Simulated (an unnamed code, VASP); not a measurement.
**Two plane-wave programs on BP**

Contents of INCAR:

```
PREC = Accurate
ENCUT = 420
EDIFF = 1E-6
ISMEAR = 0
SIGMA = 0.04
LREAL = F
LASPH = T
NELM = 120
ALGO = Normal
ISIF = 2
LWAVE = F
LCHARG = T
LDIPOL = T
IDIPOL = 3
DIPOL = 0.5 0.5 0.648
GGA = PS
IVDW = 12
LELF = T
LVHAR = T
LVACPOTAV = T
NBANDS = 11
GGA_COMPAT = F
NELMDL = -8
```

Contents of KPOINTS:

```
Automatic mesh
0
Gamma
  12 12 1
```

POSCAR

```
BP
1.0
    3.1853260816      0.0000000000      0.0000000000
   -1.5926630408      2.7585733060      0.0000000000
    0.0000000000      0.0000000000     21.4000000000
B P
1 1
Direct
    0.3333333333      0.6666666667      0.6485311802
    0.0000000000      0.0000000000      0.6470844051
```

Input for the unnamed code:

```yaml
crystal:
  lattice:
    - [3.1853260816, 0.0, 0.0]
    - [-1.5926630408, 2.758573306, 0.0]
    - [0.0, 0.0, 21.4]
  atoms:
    - { symbol: B, position: [0.3333333333, 0.6666666667, 0.6485311802] }
    - { symbol: P, position: [0.0, 0.0, 0.6470844051] }
basis:
  ecutwfc: 420
kpoints:
  mp_grid: { grid: [12, 12, 1] }
hamiltonian:
  xc: pbesol
  dispersion: d3bj
  pseudopotentials: { kind: paw, paw: { folder: soft_1 } }
scf:
  occupations: { method: gaussian, width: 0.04 }
  n_extra_bands: 6
  max_iter: 160
output:
  forces: true
  eigenvalues: true
  write_density: true
  write_potential: true
  elf: true
  volumetric_format: npy
efield:
  axis: 3
  dipole_correction: true
```

Alike in both runs: task single point; functional PBEsol; dispersion D3(BJ); k mesh 12 × 12 × 1; occupations gaussian, width 0.04 eV; no spin polarisation.

|  | VASP | unnamed code |
| --- | --- | --- |
| version | VASP 6.6.1 | unnamed code |
| potentials or method | VASP PAW PBE potentials, release 64 (B, P), cutoff 420 eV | scalar-relativistic, plane waves, PAW |
| valence electrons in the cell | 8 | 8 |

```csv
,VASP,unnamed code,unnamed code less VASP
gap on the k mesh at the Fermi level (eV),0.86,0.84,-0.014
least direct gap on the mesh (eV),0.86,0.84,-0.014
rms of the force components (eV/Å),0.046,0.047,+0.0004
```

VASP's potentials were made for PBE, not for PBEsol, and the unnamed code warns of the same on its side. Atom by atom the forces differ by 0.000 eV/Å (rms over components). The unnamed code's warnings: xc potential rough in thin density.

Cost of the runs:

- unnamed code: 1.3 s of wall time on 2 threads of an Intel Xeon 6975P-C (Granite Rapids), started by `dft run input.yaml --threads 2 --pin off --max-ram 5120MiB --backend cpu --events-out ev --progress --plain --runs-dir out`.

Each time is that of a single run on a shared host, so it is rough. A time includes anything else that the run computed. The unnamed code was a development build.
